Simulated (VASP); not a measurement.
Write the native input for VASP 6.6.1 that does the following.

```
Task                   : single point
Functional             : LDA
Potentials or basis    : VASP PAW LDA potentials, release 64 (Si)
Cutoff                 : 520 eV
k mesh                 : 24 × 24 × 14
Occupations            : gaussian, width 0.15 eV
Spin                   : no spin polarisation
Dipole correction      : no
Further INCAR settings : ALGO = Normal; EDIFF = 1e-06; NBANDS = 11
```

The structure of Si lies in POSCAR:

```
Si
1.0
   -1.6356629409     -1.6356629409      1.3048122898
   -1.6356629409      1.6356629409      1.3048122898
   -3.2713258818      0.0000000000     -2.6096245796
Si
2
Direct
    0.5345736522      0.5345736522      0.5045049485
   -0.0345736522     -0.0345736522     -0.0045049485
```

This cell differs from its parent crystal: atoms displaced along a vibrational mode.

One way to write it, as run:

INCAR

```
PREC = Accurate
ENCUT = 520
EDIFF = 1E-6
ISMEAR = 0
SIGMA = 0.15
LREAL = F
LASPH = T
NELM = 80
ALGO = Normal
ISIF = 2
LWAVE = F
LCHARG = T
GGA = CA
LELF = T
LVHAR = T
NBANDS = 11
```

KPOINTS

```
regular mesh
0
Gamma
  24 24 14
```

Potentials or basis: VASP PAW LDA potentials, release 64 (Si).

Command:

```console
$ cat potpaw_LDA.64/Si/POTCAR > POTCAR
$ mpirun -np 1 vasp_std > vasp.out
```

Results of the run:

```yaml
Pressure: 0.8 GPa
Largest_force: 0.101 eV/Å
Band_gap_on_the_k_mesh: zero (bands 4 and 5 overlap by 8.66 eV)
```

Caveat: the cell differs from its parent crystal (atoms displaced along a vibrational mode).

Wall time 4.5 min on 1 thread of Intel Xeon 6975P-C (shared host), peak memory 0.56 GiB.
